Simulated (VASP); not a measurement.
A run of VASP 6.6.1 is set up as follows.

Contents of INCAR:

```
PREC = Accurate
ENCUT = 500
EDIFF = 1E-7
ISMEAR = 0
SIGMA = 0.2
LREAL = False
LASPH = True
NELM = 120
ALGO = Normal
ISIF = 3
LWAVE = False
LCHARG = False
GGA = PE
IBRION = 2
NSW = 36
EDIFFG = -0.08
GGA_COMPAT = False
NELMIN = 4
```

KPOINTS

```
regular mesh
0
Gamma
  7 7 5
```

File POSCAR:

```
BP2
1.0
    3.3064685400      0.0000000000      0.0000000000
   -1.6532342700      2.8634857500      0.0000000000
    0.0000000000      0.0000000000      4.2885144600
B P
1 2
Direct
    0.0000000000      0.0000000000      0.0000000000
    0.3333333300      0.6666666700      0.2500000000
    0.6666666700      0.3333333300      0.7500000000
```

Potentials or basis: VASP PAW PBE potentials, release 64 (B, P).

The run is started by

```sh
$ cat potpaw_PBE.64/B/POTCAR potpaw_PBE.64/P/POTCAR > POTCAR
$ mpirun -np 1 vasp_std > vasp.out
```

Problem. What does it give for the relaxed cell?

Solution. a = 3.160 Å, b = 3.160 Å, c = 4.062 Å, α = 90.00°, β = 90.00°, γ = 120.00°.

Problem. Predict the relaxed volume.

Solution. 11.71 Å³/atom.

Problem. Estimate the space group after relaxing (to 0.1 Å).

Solution. P-3m1 (No. 164).

The path:
```tsv
step	energy change (eV)	largest force (eV/Å)	pressure (GPa)	volume (Å³)
1	0.0000	0.8158	-10.25	40.60
2	-0.2310	1.2505	2.38	35.72
3	-0.2313	1.2684	3.12	35.51
4	-0.3437	0.2358	1.66	34.73
5	-0.3462	0.0407	1.65	34.60
6	-0.3726	0.0038	-0.75	35.13
```

Caveat: an odd number of electrons without spin polarisation forces a metal; a magnetic or distorted state may lie lower.

Cost: the PBE cell relaxation behind this (3 atoms in its input) needed 34 s of wall time on one MPI rank of Intel Xeon 8481C. The host was shared, so the time is rough.
